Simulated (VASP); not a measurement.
# CsAs3 (Immm) in VASP: a series of runs, part 2 of 2

VASP 6.6.1. Earlier steps stand in the parts before.

## (4) Relaxation of cell and atoms, PBE

Input file INCAR:

```
PREC = Accurate
ENCUT = 600
EDIFF = 1E-7
ISMEAR = 0
SIGMA = 0.1
LREAL = False
LASPH = True
NELM = 60
ALGO = Normal
ISIF = 3
LWAVE = False
LCHARG = False
GGA = PE
IBRION = 2
NSW = 90
EDIFFG = -0.04
```

Input file KPOINTS:

```
regular mesh
0
Gamma
  6 6 6
```

Input file POSCAR:

```
CsAs3
1.0
   -1.9306257100      2.6966186600      5.4591614400
    1.9306257100     -2.6966186600      5.4591614400
    1.9306257100      2.6966186600     -5.4591614400
Cs As
1 3
Direct
    0.5000000000      0.0000000000      0.5000000000
    0.7565909000      0.7565909000      0.0000000000
    0.2434091000      0.2434091000      0.0000000000
    0.0000000000      0.5000000000      0.5000000000
```

Potentials or basis: VASP PAW PBE potentials, release 64 (Cs_sv, As).

On the command line:

```console
$ cat potpaw_PBE.64/Cs_sv/POTCAR potpaw_PBE.64/As/POTCAR > POTCAR
$ mpirun -np 1 vasp_std > vasp.out
```

OUTCAR:

```text
PREC = Accurate
   ENCUT = 600
   EDIFF = 1E-7
   ISMEAR = 0
   LREAL = False
   LASPH = True
   NELM = 60
   ISIF = 3
   GGA = PE
   IBRION = 2
   NSW = 90
   EDIFFG = -0.04

 ion  position               nearest neighbor table
   1  0.500  0.000  0.500-
   2  0.757  0.757  0.000-
   3  0.243  0.243  0.000-
   4  0.000  0.500  0.500-

  LATTYP: Found a body centered orthorhombic cell.
 ALAT       =     3.8612514200
 B/A-ratio  =     1.3967589088
 C/A-ratio  =     2.8276643224

  Lattice vectors:

 A1 = (  -1.9306257100,   2.6966186600,   5.4591614400)
 A2 = (   1.9306257100,  -2.6966186600,   5.4591614400)
 A3 = (   1.9306257100,   2.6966186600,  -5.4591614400)

Analysis of symmetry for initial positions (statically):
=====================================================================
 Subroutine PRICEL returns:
 Original cell was already a primitive cell.

 Routine SETGRP: Setting up the symmetry group for a
 body centered orthorhombic supercell.

 Subroutine GETGRP returns: Found  8 space group operations
 (whereof  8 operations were pure point group operations)
 out of a pool of  8 trial point group operations.

The static configuration has the point symmetry D_2h.

Analysis of symmetry for dynamics (positions and initial velocities):
=====================================================================
 Subroutine PRICEL returns:
 Original cell was already a primitive cell.

 Routine SETGRP: Setting up the symmetry group for a
 body centered orthorhombic supercell.

 Subroutine GETGRP returns: Found  8 space group operations
 (whereof  8 operations were pure point group operations)
 out of a pool of  8 trial point group operations.

The dynamic configuration has the point symmetry D_2h.

 Subroutine INISYM returns: Found  8 space group operations
 (whereof  8 operations are pure point group operations),
 and found     1 'primitive' translations

----------------------------------------------------------------------------------------

                                     Primitive cell

  volume of cell :     113.6851

  direct lattice vectors                    reciprocal lattice vectors
    -1.930625710  2.696618660  5.459161440     0.000000000  0.185417392  0.091589158
     1.930625710 -2.696618660  5.459161440     0.258983395  0.000000000  0.091589158
     1.930625710  2.696618660 -5.459161440     0.258983395  0.185417392  0.000000000

  length of vectors
     6.387606082  6.387606082  6.387606082     0.206804698  0.274701606  0.318515318

  position of ions in fractional coordinates (direct lattice)
     0.500000000  0.000000000  0.500000000
     0.756590900  0.756590900  0.000000000
     0.243409100  0.243409100  0.000000000
     0.000000000  0.500000000  0.500000000

  ion indices of the primitive-cell ions
   primitive index   ion index
                 1           1
                 2           2
                 3           3
                 4           4

----------------------------------------------------------------------------------------

 KPOINTS: regular mesh

Automatic generation of k-mesh.
 Grid dimensions read from file:
 generate k-points for:    6    6    6

 Generating k-lattice:

  Cartesian coordinates                     Fractional coordinates (reciprocal lattice)
     0.000000000  0.030902899  0.015264860     0.166666667 -0.000000000  0.000000000
     0.043163899  0.000000000  0.015264860    -0.000000000  0.166666667  0.000000000
     0.043163899  0.030902899  0.000000000     0.000000000  0.000000000  0.166666667

  Length of vectors
     0.034467450  0.045783601  0.053085886

  Shift w.r.t. Gamma in fractional coordinates (k-lattice)
     0.000000000  0.000000000  0.000000000

 Subroutine IBZKPT returns following result:
 ===========================================

 Found     46 irreducible k-points:

 Following reciprocal coordinates:
            Coordinates               Weight
  0.000000  0.000000  0.000000      1.000000
  0.166667  0.000000  0.000000      4.000000
  0.333333  0.000000  0.000000      4.000000
  0.500000  0.000000  0.000000      2.000000
  0.000000  0.166667 -0.000000      4.000000
  0.166667  0.166667  0.000000      8.000000
[... 16 lines left out ...]
 -0.166667  0.166667  0.166667      2.000000
  0.166667  0.333333  0.166667      4.000000
 [... further k-points ...]
   k-points           NKPTS =     46   k-points in BZ     NKDIM =     46   number of bands    NBANDS=     16
   number of dos      NEDOS =    301   number of ions     NIONS =      4
   total plane-waves  NPLWV = 157464
   dimension x,y,z NGX =    54 NGY =   54 NGZ =   54
   dimension x,y,z NGXF=   108 NGYF=  108 NGZF=  108
   ions per type =               1   3
   NGX,Y,Z   is equivalent  to a cutoff of  14.05, 14.05, 14.05 a.u.
   NGXF,Y,Z  is equivalent  to a cutoff of  28.11, 28.11, 28.11 a.u.
 SYSTEM =  unknown system
   PREC   = accura    normal or accurate (medium, high low for compatibility)
   ISTART =      0    job   : 0-new  1-cont  2-samecut
   ICHARG =      2    charge: 1-file 2-atom 10-const
   ISPIN  =      1    spin polarized calculation?
   LNONCOLLINEAR =      F non collinear calculations
   LSORBIT =      F    spin-orbit coupling
   LASPH  =      T    aspherical Exc in radial PAW
   ENCUT  =  600.0 eV  44.10 Ry    6.64 a.u.  12.76 12.76 12.76*2*pi/ulx,y,z
   NELM   =     60;   NELMIN=  2; NELMDL= -5     # of ELM steps
   EDIFF  = 0.1E-06   stopping-criterion for ELM
   LREAL  =      F    real-space projection
   EDIFFG = -.4E-01   stopping-criterion for IOM
   NSW    =     90    number of steps for IOM
   IBRION =      2    ionic relax: 0-MD 1-quasi-New 2-CG
   NFREE  =      1    steps in history (QN), initial steepest desc. (CG)
   ISIF   =      3    stress and relaxation
   ISYM   =      2    0-nonsym 1-usesym 2-fastsym
   POTIM  = 0.5000    time-step for ionic-motion
   TEBEG  =    0.0;   TEEND  =   0.0 temperature during run
   PSTRESS=    0.0 pullay stress
   NELECT =      24.0000    total number of electrons
   NUPDOWN=      -1.0000    fix difference up-down
   EMIN   =  10.00;   EMAX   =-10.00  energy-range for DOS
   EFERMI =   0.00;   METHOD = LEGACY
   ISMEAR =     0;   SIGMA  =   0.10  broadening in eV -4-tet -1-fermi 0-gaus
   EFERMI_NEDOS =   21; number of points for ismear=-14 and -15
   IALGO  =     38    algorithm
   IMIX   =      4    mixing-type and parameters
     AMIX     =   0.40;   BMIX     =  1.00
     AMIX_MAG =   1.60;   BMIX_MAG =  1.00
  volume/ion in A,a.u.               =      28.42       191.80
  Fermi-wavevector in a.u.,A,eV,Ry     =   0.974789  1.842085 12.928447  0.950214
  Thomas-Fermi vector in A             =   2.105277
   LORBIT       =      0    0 simple, 1 ext, 2 COOP (PROOUT), +10 PAW based schemes
   GGA     = PE    functional components
   LHFCALC =     F    Hartree Fock is set to
   AEXX    =    0.0000 exact exchange contribution
   IVDW    =     0    specifies the selected vdW correction
   LEPSILON=     F    determine dielectric tensor
   LRPA    =     F    only Hartree local field effects (RPA)
 conjugate gradient relaxation of ions
 non-spin polarized calculation
 Gauss-broadening in eV      SIGMA  =   0.10
  energy-cutoff  :      600.00
  volume of cell :      113.69
 maximum number of plane-waves:      3816
 NGX is ok and might be reduce to    54

--------------------------------------- Ionic step        1  -------------------------------------------

 number of electron      23.9999999 magnetization

 Free energy of the ion-electron system (eV)
  ---------------------------------------------------
  ext. energy  EPLUGINS =         0.00000000
  ---------------------------------------------------
  free energy    TOTEN  =       -12.28322519 eV

  energy without entropy =      -12.26102592  energy(sigma->0) =      -12.27212556

------------------------ aborting loop because EDIFF is reached ----------------------------------------

  FORCE on cell =-STRESS in cart. coord.  units (eV):
  Direction    XX          YY          ZZ          XY          YZ          ZX
  --------------------------------------------------------------------------------------
  -------------------------------------------------------------------------------------
  Total       -0.9438353     -0.2351025     -3.1462850      0.0000000      0.0000000      0.0000000
  in kB      -13.3015808     -3.3133271    -44.3409602      0.0000000      0.0000000      0.0000000
  external PRESSURE =     -20.3186227 kB  Pullay stress =       0.0000000 kB
[... 1016 lines left out ...]
      5      -4.5479      2.00000
      6      -3.7776      2.00000
[... 8 lines left out ...]
     15       7.3004      0.00000
     16       8.0485      0.00000

 [... further k-points ...]

[... ionic steps 4 to 14 ...]

--------------------------------------- Ionic step       15  -------------------------------------------

 number of electron      24.0000000 magnetization

------------------------ aborting loop because EDIFF is reached ----------------------------------------
[... 71 lines left out ...]
--------------------------------------- Ionic step       17  -------------------------------------------

 number of electron      24.0000000 magnetization

 Free energy of the ion-electron system (eV)
  ---------------------------------------------------
  ext. energy  EPLUGINS =         0.00000000
  ---------------------------------------------------
  free energy    TOTEN  =       -14.36841094 eV

  energy without entropy =      -14.35824582  energy(sigma->0) =      -14.36332838

 E-fermi :   2.8525     XC(G=0):  -8.8568

 val. band max:        2.8472168083   @ k =  -0.3333   0.3333   0.3333
 cond. band min:       2.8605159410   @ k =   0.5000  -0.3333   0.1667
 fundamental gap:      0.0132991326
 Fermi energy:         2.8525176584
[... 487 lines left out ...]
  FREE ENERGIE OF THE ION-ELECTRON SYSTEM (eV)
  ---------------------------------------------------
  free  energy   TOTEN  =       -14.3684109397 eV

  energy  without entropy=      -14.3582458246  energy(sigma->0) =      -14.36332838

 reached required accuracy - stopping structural energy minimisation
```

Wall time 41 min (1 thread of Intel Xeon Platinum 8488C (Sapphire Rapids), shared host); peak memory 0.5 GiB.

What came out:

```
Free energy                           : -14.3684 eV
Relaxed volume                        : 30.51 Å³/atom
Relaxed cell                          : a = 6.421 Å, b = 6.421 Å, c = 6.421 Å, α = 148.37°, β = 116.77°, γ = 72.43°
Space group after relaxing (to 0.1 Å) : Immm (No. 71)
Energy gained by relaxing             : 521.3 meV/atom
Ionic steps                           : 17
Pressure after relaxing               : 0.0 GPa
Largest force after relaxing          : 0.020 eV/Å
Band gap on the k mesh                : zero (bands 12 and 13 overlap by 1.34 eV)
```

Forces on the atoms (eV/Å):
```
Cs   0.000  0.000  0.000
As   0.000  0.000  0.020
As   0.000  0.000 -0.020
As   0.000  0.000  0.000
```

The path:
```csv
step,energy change (eV),largest force (eV/Å),pressure (GPa),volume (Å³)
1,0.0000,1.3789,-2.03,113.69
2,-0.2920,1.3959,-0.54,107.82
3,-0.5996,1.1603,6.99,93.10
4,-0.7058,1.0882,7.22,93.06
5,-0.9361,0.4774,8.88,92.84
6,-0.4153,1.9998,16.98,91.96
7,-0.9536,0.1875,9.69,92.73
8,-1.3211,0.0758,6.62,97.93
9,-1.8787,0.2106,1.18,114.38
10,-1.9431,0.2933,0.02,121.60
11,-1.9502,0.3283,-0.40,125.35
12,-2.0210,0.2234,-0.44,124.57
13,-2.0794,0.0065,-0.40,123.38
14,-2.0834,0.1153,-0.29,122.80
15,-2.0841,0.0792,-0.33,122.97
16,-2.0840,0.0902,-0.32,122.92
17,-2.0852,0.0201,0.02,122.05
```

Final structure:
```
CELL_PARAMETERS angstrom
-1.74985 3.36609 5.18043
1.74985 -3.36609 5.18043
1.74985 3.36609 -5.18043
ATOMIC_POSITIONS crystal
Cs 0.50000 0.00000 0.50000
As 0.82187 0.82187 0.00000
As 0.17813 0.17813 0.00000
As 0.00000 0.50000 0.50000
```

Caveat: spin-orbit coupling is left out, which moves the levels of the heavy elements.

## (5) The runs side by side

```csv
task,cell,cutoff (eV),gap on the mesh (eV),pressure (GPa),largest force (eV/Å)
single point,"a = 6.388 Å, angles 144.8, 130.1, 62.6°, 4 atoms, atomic positions A",520,none,-2.0,1.38
single point,"a = 6.391 Å, angles 148.2, 117.4, 71.9°, 4 atoms, atomic positions B",520,none,0.3,0.03
relaxation of cell and atoms,"relaxed from a = 6.388 Å, angles 144.8, 130.1, 62.6°, 4 atoms, atomic positions A",600,none,0.0,0.02
```

Alike in all rows: level PBE; potentials or basis VASP PAW PBE potentials, release 64 (Cs_sv, As); no spin polarisation; k mesh 6 × 6 × 6; smearing gaussian 0.1 eV.

Caveats: spin-orbit coupling is left out, which moves the levels of the heavy elements; forces of over 1 eV/Å act on the atoms, so gaps and moduli don't describe the material at rest (at least some runs).

Absolute energies hang on the potentials; compare differences alone.

The gap in the log of VASP goes by the Fermi energy; the results here count the filled bands.